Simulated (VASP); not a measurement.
# Ti2Co (Fd-3m) in VASP: notebook

Ti2Co is run at these levels: r2SCAN; tasks: single point.

Everything below comes from runs of VASP 6.6.1. Logs are shortened: lines on timing, memory, paths and dates and some standing lists are left out, and cuts for length are marked.

## (1) The cell of the first run

It takes space group Fd-3m (No. 227, cubic). The conventional cell has a = 6.639 Å, b = 6.639 Å, c = 6.639 Å, α = 90.00°, β = 90.00°, γ = 90.00°. Ti (site symmetry -3m) has 6 Ti at 2.35 Å and 6 Co at 2.75 Å within 3.1 Å. Co (site symmetry -43m) has 12 Ti at 2.75 Å and 4 Co at 2.87 Å within 3.6 Å.

## (2) Single point, r2SCAN

File POSCAR:

```
Ti2Co
1.0
    0.0000000000      3.3195214520      3.3195214520
    3.3195214520      0.0000000000      3.3195214520
    3.3195214520      3.3195214520      0.0000000000
Ti Co
4 2
Direct
    0.1250000000      0.1250000000      0.1250000000
    0.6250000000      0.1250000000      0.1250000000
    0.1250000000      0.1250000000      0.6250000000
    0.1250000000      0.6250000000      0.1250000000
    0.5000000000      0.5000000000      0.5000000000
    0.7500000000      0.7500000000      0.7500000000
```

File INCAR.step1:

```
SYSTEM = Ti2Co
PREC = Accurate ; ENCUT = 520
ISMEAR = 0 ; SIGMA = 0.1
LREAL = .False. ; LASPH = .True.
NELM = 60 ; NBANDS = 42
GGA = PE ; ALGO = Normal
EDIFF = 1E-4 ; LWAVE = .True.
LCHARG = .False.
```

File INCAR.step2:

```
SYSTEM = Ti2Co
PREC = Accurate ; ENCUT = 520
EDIFF = 1E-6 ; ISMEAR = 0
SIGMA = 0.1 ; LREAL = .False.
LASPH = .True. ; NELM = 60
ALGO = Normal ; ISIF = 2
LWAVE = .False. ; LCHARG = .False.
METAGGA = R2SCAN ; LMIXTAU = .True.
NBANDS = 42 ; ISTART = 1
```

File KPOINTS:

```
regular mesh
0
Gamma
  10 10 10
  0 0 0
```

Potentials or basis: VASP PAW PBE potentials, release 64 (Ti_sv, Co).

On the command line:

```
$ cat potpaw_PBE.64/Ti_sv/POTCAR potpaw_PBE.64/Co/POTCAR > POTCAR
$ cp INCAR.step1 INCAR
$ mpirun -np 1 vasp_std > vasp.out
$ cp INCAR.step2 INCAR
$ mpirun -np 1 vasp_std > vasp.out
```

OUTCAR:

```text
SYSTEM = Ti2Co
   PREC = Accurate
   ENCUT = 520
   EDIFF = 1E-6
   ISMEAR = 0
   LREAL = .False.
   LASPH = .True.
   NELM = 60
   ISIF = 2
   METAGGA = R2SCAN
   ISTART = 1

 ion  position               nearest neighbor table
   1  0.125  0.125  0.125-   2 2.35   3 2.35   4 2.35   3 2.35   4 2.35   2 2.35   6 2.75   5 2.75
                             6 2.75   5 2.75   6 2.75   5 2.75
   2  0.625  0.125  0.125-   1 2.35   3 2.35   4 2.35   1 2.35   3 2.35   4 2.35   5 2.75   6 2.75
                             5 2.75   5 2.75   6 2.75   6 2.75
   3  0.125  0.125  0.625-   1 2.35   1 2.35   2 2.35   4 2.35   4 2.35   2 2.35   6 2.75   5 2.75
                             6 2.75   5 2.75   6 2.75   5 2.75
   4  0.125  0.625  0.125-   1 2.35   3 2.35   1 2.35   2 2.35   3 2.35   2 2.35   5 2.75   6 2.75
                             5 2.75   6 2.75   6 2.75   5 2.75
   5  0.500  0.500  0.500-   1 2.75   3 2.75   4 2.75   1 2.75   2 2.75   3 2.75   1 2.75   2 2.75
                             4 2.75   2 2.75   3 2.75   4 2.75   6 2.87   6 2.87   6 2.87   6 2.87
   6  0.750  0.750  0.750-   2 2.75   3 2.75   4 2.75   1 2.75   2 2.75   4 2.75   1 2.75   2 2.75
                             3 2.75   1 2.75   3 2.75   4 2.75   5 2.87   5 2.87   5 2.87   5 2.87

  LATTYP: Found a face centered cubic cell.
 ALAT       =     6.6390429040

  Lattice vectors:

 A1 = (   0.0000000000,   3.3195214520,   3.3195214520)
 A2 = (   3.3195214520,   0.0000000000,   3.3195214520)
 A3 = (   3.3195214520,   3.3195214520,   0.0000000000)

Analysis of symmetry for initial positions (statically):
=====================================================================
 Subroutine PRICEL returns:
 Original cell was already a primitive cell.

 Routine SETGRP: Setting up the symmetry group for a
 face centered cubic supercell.

 Subroutine GETGRP returns: Found 48 space group operations
 (whereof 24 operations were pure point group operations)
 out of a pool of 48 trial point group operations.

The static configuration has the point symmetry T_d .
 The point group associated with its full space group is O_h .

Analysis of symmetry for dynamics (positions and initial velocities):
=====================================================================
 Subroutine PRICEL returns:
 Original cell was already a primitive cell.

 Routine SETGRP: Setting up the symmetry group for a
 face centered cubic supercell.

 Subroutine GETGRP returns: Found 48 space group operations
 (whereof 24 operations were pure point group operations)
 out of a pool of 48 trial point group operations.

The dynamic configuration has the point symmetry T_d .
 The point group associated with its full space group is O_h .

 Subroutine INISYM returns: Found 48 space group operations
 (whereof 24 operations are pure point group operations),
 and found     1 'primitive' translations

----------------------------------------------------------------------------------------

                                     Primitive cell

  volume of cell :      73.1571

  direct lattice vectors                    reciprocal lattice vectors
     0.000000000  3.319521452  3.319521452    -0.150624121  0.150624121  0.150624121
     3.319521452  0.000000000  3.319521452     0.150624121 -0.150624121  0.150624121
     3.319521452  3.319521452  0.000000000     0.150624121  0.150624121 -0.150624121

  length of vectors
     4.694512258  4.694512258  4.694512258     0.260888630  0.260888630  0.260888630

  position of ions in fractional coordinates (direct lattice)
     0.125000000  0.125000000  0.125000000
     0.625000000  0.125000000  0.125000000
     0.125000000  0.125000000  0.625000000
     0.125000000  0.625000000  0.125000000
     0.500000000  0.500000000  0.500000000
     0.750000000  0.750000000  0.750000000

  ion indices of the primitive-cell ions
   primitive index   ion index
                 1           1
                 2           2
                 3           3
                 4           4
                 5           5
                 6           6

----------------------------------------------------------------------------------------

 KPOINTS: regular mesh

Automatic generation of k-mesh.
 Grid dimensions read from file:
 generate k-points for:   10   10   10

 Generating k-lattice:

  Cartesian coordinates                     Fractional coordinates (reciprocal lattice)
    -0.015062412  0.015062412  0.015062412     0.100000000  0.000000000  0.000000000
     0.015062412 -0.015062412  0.015062412     0.000000000  0.100000000  0.000000000
     0.015062412  0.015062412 -0.015062412     0.000000000  0.000000000  0.100000000

  Length of vectors
     0.026088863  0.026088863  0.026088863

  Shift w.r.t. Gamma in fractional coordinates (k-lattice)
     0.000000000  0.000000000  0.000000000

 Subroutine IBZKPT returns following result:
 ===========================================

 Found     47 irreducible k-points:

 Following reciprocal coordinates:
            Coordinates               Weight
  0.000000  0.000000  0.000000      1.000000
  0.100000  0.000000  0.000000      8.000000
  0.200000  0.000000  0.000000      8.000000
  0.300000  0.000000  0.000000      8.000000
  0.400000  0.000000  0.000000      8.000000
  0.500000  0.000000  0.000000      4.000000
[... 16 lines left out ...]
  0.300000  0.300000  0.000000      6.000000
  0.400000  0.300000  0.000000     24.000000
 [... further k-points ...]
   k-points           NKPTS =     47   k-points in BZ     NKDIM =     47   number of bands    NBANDS=     42
   number of dos      NEDOS =    301   number of ions     NIONS =      6
   total plane-waves  NPLWV =  46656
   dimension x,y,z NGX =    36 NGY =   36 NGZ =   36
   dimension x,y,z NGXF=    72 NGYF=   72 NGZF=   72
   ions per type =               4   2
   NGX,Y,Z   is equivalent  to a cutoff of  12.75, 12.75, 12.75 a.u.
   NGXF,Y,Z  is equivalent  to a cutoff of  25.50, 25.50, 25.50 a.u.
 SYSTEM =  Ti2Co
   PREC   = accura    normal or accurate (medium, high low for compatibility)
   ISTART =      1    job   : 0-new  1-cont  2-samecut
   ICHARG =      0    charge: 1-file 2-atom 10-const
   ISPIN  =      1    spin polarized calculation?
   LNONCOLLINEAR =      F non collinear calculations
   LSORBIT =      F    spin-orbit coupling
   LASPH  =      T    aspherical Exc in radial PAW
   ENCUT  =  520.0 eV  38.22 Ry    6.18 a.u.   8.73  8.73  8.73*2*pi/ulx,y,z
   NELM   =     60;   NELMIN=  2; NELMDL=  0     # of ELM steps
   EDIFF  = 0.1E-05   stopping-criterion for ELM
   LREAL  =      F    real-space projection
   EDIFFG = 0.1E-04   stopping-criterion for IOM
   NSW    =      0    number of steps for IOM
   IBRION =     -1    ionic relax: 0-MD 1-quasi-New 2-CG
   NFREE  =      0    steps in history (QN), initial steepest desc. (CG)
   ISIF   =      2    stress and relaxation
   ISYM   =      2    0-nonsym 1-usesym 2-fastsym
   POTIM  = 0.5000    time-step for ionic-motion
   TEBEG  =    0.0;   TEEND  =   0.0 temperature during run
   PSTRESS=    0.0 pullay stress
   NELECT =      66.0000    total number of electrons
   NUPDOWN=      -1.0000    fix difference up-down
   EMIN   =  10.00;   EMAX   =-10.00  energy-range for DOS
   EFERMI =   0.00;   METHOD = LEGACY
   ISMEAR =     0;   SIGMA  =   0.10  broadening in eV -4-tet -1-fermi 0-gaus
   EFERMI_NEDOS =   21; number of points for ismear=-14 and -15
   IALGO  =     38    algorithm
   IMIX   =      4    mixing-type and parameters
     AMIX     =   0.40;   BMIX     =  1.00
     AMIX_MAG =   1.60;   BMIX_MAG =  1.00
  volume/ion in A,a.u.               =      12.19        82.28
  Fermi-wavevector in a.u.,A,eV,Ry     =   1.581870  2.989300 34.046012  2.502311
  Thomas-Fermi vector in A             =   2.681879
   LORBIT       =      0    0 simple, 1 ext, 2 COOP (PROOUT), +10 PAW based schemes
   METAGGA = R2SCAN    functional components
   LHFCALC =     F    Hartree Fock is set to
   AEXX    =    0.0000 exact exchange contribution
   IVDW    =     0    specifies the selected vdW correction
   LEPSILON=     F    determine dielectric tensor
   LRPA    =     F    only Hartree local field effects (RPA)
 non-spin polarized calculation
 Gauss-broadening in eV      SIGMA  =   0.10
  energy-cutoff  :      520.00
  volume of cell :       73.16
 maximum number of plane-waves:      1989
   NGX = 17   NGY = 17   NGZ = 17

 number of electron      65.9999985 magnetization

 Free energy of the ion-electron system (eV)
  ---------------------------------------------------
  ext. energy  EPLUGINS =         0.00000000
  ---------------------------------------------------
  free energy    TOTEN  =       -73.51929360 eV

  energy without entropy =      -73.48104021  energy(sigma->0) =      -73.50016690

 E-fermi :  10.6845     XC(G=0): -14.1675

 val. band max:       10.6835816827   @ k =   0.4000   0.3000   0.1000
 cond. band min:      10.6858302953   @ k =  -0.2000   0.2000   0.0000
 fundamental gap:      0.0022486126
 Fermi energy:        10.6844628972

 k-point     1 :       0.0000    0.0000    0.0000
  band No.  band energies     occupation
      1     -47.9922      2.00000
      2     -47.1518      2.00000
      3     -47.1518      2.00000
      4     -47.1518      2.00000
      5     -25.3169      2.00000
      6     -23.6143      2.00000
[... 34 lines left out ...]
     41      15.3587      0.00000
     42      15.3588      0.00000

 k-point     2 :       0.1000    0.0000    0.0000
  band No.  band energies     occupation
      1     -47.9779      2.00000
      2     -47.1685      2.00000
      3     -47.1520      2.00000
      4     -47.1519      2.00000
      5     -25.2651      2.00000
      6     -23.6033      2.00000
[... 34 lines left out ...]
     41      15.0945      0.00000
     42      15.0946      0.00000

 k-point     3 :       0.2000    0.0000    0.0000
  band No.  band energies     occupation
      1     -47.9374      2.00000
      2     -47.2153      2.00000
      3     -47.1523      2.00000
      4     -47.1523      2.00000
      5     -25.1228      2.00000
      6     -23.5641      2.00000
[... 897 lines left out ...]
      4     -47.1538      2.00000
      5     -24.7392      2.00000
      6     -23.6838      2.00000
[... 34 lines left out ...]
     41      14.1495      0.00000
     42      14.1495      0.00000

 k-point    24 :       0.4000    0.3000    0.0000
  band No.  band energies     occupation
      1     -47.7704      2.00000
      2     -47.3988      2.00000
      3     -47.1543      2.00000
      4     -47.1542      2.00000
      5     -24.5482      2.00000
      6     -23.7114      2.00000
[... 34 lines left out ...]
     41      13.8875      0.00000
     42      13.9827      0.00000

 [... further k-points ...]

------------------------ aborting loop because EDIFF is reached ----------------------------------------

  FORCE on cell =-STRESS in cart. coord.  units (eV):
  Direction    XX          YY          ZZ          XY          YZ          ZX
  --------------------------------------------------------------------------------------
  -------------------------------------------------------------------------------------
  Total       13.4506950     13.4506950     13.4506950      0.0000000      0.0000000     -0.0000000
  in kB      294.5770248    294.5770248    294.5770248      0.0000000      0.0000000     -0.0000000
  external PRESSURE =     294.5770248 kB  Pullay stress =       0.0000000 kB

 VOLUME and BASIS-vectors are now :
 -----------------------------------------------------------------------------
  energy-cutoff  :      520.00
  volume of cell :       73.16
      direct lattice vectors                 reciprocal lattice vectors
     0.000000000  3.319521452  3.319521452    -0.150624121  0.150624121  0.150624121
     3.319521452  0.000000000  3.319521452     0.150624121 -0.150624121  0.150624121
     3.319521452  3.319521452  0.000000000     0.150624121  0.150624121 -0.150624121

 POSITION                                       TOTAL-FORCE (eV/Angst)
 -----------------------------------------------------------------------------------
      0.82988      0.82988      0.82988        -0.000000     -0.000000      0.000000
      0.82988      2.48964      2.48964        -0.000000     -0.000000      0.000000
      2.48964      2.48964      0.82988        -0.000000     -0.000000      0.000000
      2.48964      0.82988      2.48964        -0.000000     -0.000000      0.000000
      3.31952      3.31952      3.31952         0.000000      0.000000     -0.000000
      4.97928      4.97928      4.97928         0.000000      0.000000      0.000000
 -----------------------------------------------------------------------------------
    total drift:                                0.000000      0.000000      0.000000

  FREE ENERGIE OF THE ION-ELECTRON SYSTEM (eV)
  ---------------------------------------------------
  free  energy   TOTEN  =       -73.5192935994 eV

  energy  without entropy=      -73.4810402063  energy(sigma->0) =      -73.50016690
```

Run time: 21 min. Hardware: 1 thread of Intel Xeon 8259CL, shared host; peak memory 0.29 GiB.

What came out:

```yaml
Free_energy: -73.5193 eV
Pressure: 29.5 GPa
Band_gap_on_the_k_mesh: zero (bands 33 and 34 overlap by 0.74 eV)
```

Caveat: the cell stands under pressure; the PAW data sets were made with another functional, which shifts forces and pressure a little; the run has no spin polarisation.

## (3) Single point, r2SCAN

This run uses another cell than the first one, of 12.70 Å³/atom.

Edit POSCAR of step 2 so:

```diff
@@ -2,5 +2,5 @@
 1.0
-    0.0000000000      3.3195214520      3.3195214520
-    3.3195214520      0.0000000000      3.3195214520
-    3.3195214520      3.3195214520      0.0000000000
+    0.0000000000      3.3650000000      3.3650000000
+    3.3650000000      0.0000000000      3.3650000000
+    3.3650000000      3.3650000000      0.0000000000
 Ti Co
```

File INCAR.step1:

```
ALGO = Normal
EDIFF = 1E-4
ENCUT = 520
GGA = PE
ISMEAR = 0
LASPH = True
LCHARG = False
LREAL = False
LWAVE = True
NBANDS = 42
NELM = 100
PREC = Accurate
SIGMA = 0.1
```

File INCAR.step2:

```
ALGO = Normal
EDIFF = 1E-6
ENCUT = 520
ISIF = 2
ISMEAR = 0
ISTART = 1
LASPH = True
LCHARG = False
LMIXTAU = True
LREAL = False
LWAVE = False
METAGGA = R2SCAN
NBANDS = 42
NELM = 100
PREC = Accurate
SIGMA = 0.1
```

File KPOINTS:

```
k-points
0
Gamma
  10 10 10
```

Potentials or basis: VASP PAW PBE potentials, release 64 (Ti_sv, Co).

On the command line:

```
$ cat potpaw_PBE.64/Ti_sv/POTCAR potpaw_PBE.64/Co/POTCAR > POTCAR
$ cp INCAR.step1 INCAR
$ mpirun -np 1 vasp_std > vasp.out
$ cp INCAR.step2 INCAR
$ mpirun -np 1 vasp_std > vasp.out
```

Wall time 23 min (1 thread of Intel Xeon 8259CL, shared host); peak memory 0.3 GiB.

Results (log left out):

```yaml
Free_energy: -73.9936 eV
Pressure: 20.6 GPa
Band_gap_on_the_k_mesh: zero (bands 33 and 34 overlap by 0.66 eV)
```

Levels at points of the mesh, in eV from the Fermi level:
| k point | band 29 | band 30 | band 31 | band 32 | band 33 | band 34 | band 35 | band 36 | band 37 | band 38 |
| --- | --- | --- | --- | --- | --- | --- | --- | --- | --- | --- |
| (0.00, 0.00, 0.00) | -1.07 | -1.07 | -1.07 | 0.07 | 0.07 | 0.14 | 0.14 | 0.14 | 4.18 | 4.19 |
| (0.50, 0.00, 0.00) | -0.58 | -0.46 | -0.46 | -0.36 | -0.23 | -0.23 | 1.14 | 1.19 | 1.19 | 1.86 |
| (0.50, 0.50, 0.00) | -0.70 | -0.70 | -0.34 | -0.34 | 0.39 | 0.39 | 0.77 | 0.77 | 1.73 | 1.73 |

Caveat: the cell stands under pressure; the PAW data sets were made with another functional, which shifts forces and pressure a little; the run has no spin polarisation.

## (4) Single point, r2SCAN

This run uses another cell than the first one, of 13.21 Å³/atom.

Edit POSCAR of step 3 so:

```diff
@@ -2,5 +2,5 @@
 1.0
-    0.0000000000      3.3650000000      3.3650000000
-    3.3650000000      0.0000000000      3.3650000000
-    3.3650000000      3.3650000000      0.0000000000
+    0.0000000000      3.4092813939      3.4092813939
+    3.4092813939      0.0000000000      3.4092813939
+    3.4092813939      3.4092813939      0.0000000000
 Ti Co
```

File INCAR.step1:

```
SYSTEM = Ti2Co
PREC = Accurate ; ENCUT = 520
ISMEAR = 0 ; SIGMA = 0.1
LREAL = .False. ; LASPH = .True.
NELM = 80 ; NBANDS = 42
GGA = PE ; ALGO = Normal
EDIFF = 1E-4 ; LWAVE = .True.
LCHARG = .False.
```

File INCAR.step2:

```
SYSTEM = Ti2Co
PREC = Accurate ; ENCUT = 520
EDIFF = 1E-6 ; ISMEAR = 0
SIGMA = 0.1 ; LREAL = .False.
LASPH = .True. ; NELM = 80
ALGO = Normal ; ISIF = 2
LWAVE = .False. ; LCHARG = .True.
METAGGA = R2SCAN ; LMIXTAU = .True.
LELF = .True. ; LVHAR = .True.
NBANDS = 42 ; ISTART = 1
```

File KPOINTS:

```
regular mesh
0
Gamma
  10 10 10
  0 0 0
```

On the command line:

```
$ cat potpaw_PBE.64/Ti_sv/POTCAR potpaw_PBE.64/Co/POTCAR > POTCAR
$ cp INCAR.step1 INCAR
$ mpirun -np 1 vasp_std > vasp.out
$ cp INCAR.step2 INCAR
$ mpirun -np 1 vasp_std > vasp.out
```

Wall time 19 min (1 thread of Intel Xeon 8259CL, shared host); peak memory 0.3 GiB.

The run converged. Its results:

```
Free energy            : -74.3131 eV
Pressure               : 13.1 GPa
Band gap on the k mesh : zero (bands 33 and 34 overlap by 0.60 eV)
```

Levels at points of the mesh, in eV from the Fermi level:
| k point | band 30 | band 31 | band 32 | band 33 | band 34 | band 35 | band 36 | band 37 |
| --- | --- | --- | --- | --- | --- | --- | --- | --- |
| (0.00, 0.00, 0.00) | -1.02 | -1.02 | 0.08 | 0.08 | 0.13 | 0.13 | 0.13 | 4.02 |
| (0.50, 0.00, 0.00) | -0.42 | -0.42 | -0.36 | -0.22 | -0.22 | 0.99 | 1.13 | 1.13 |
| (0.50, 0.50, 0.00) | -0.75 | -0.32 | -0.32 | 0.34 | 0.34 | 0.73 | 0.73 | 1.67 |

Caveat: the cell stands under pressure; the PAW data sets were made with another functional, which shifts forces and pressure a little; the run has no spin polarisation.

(Continued in part 2 of 2.)
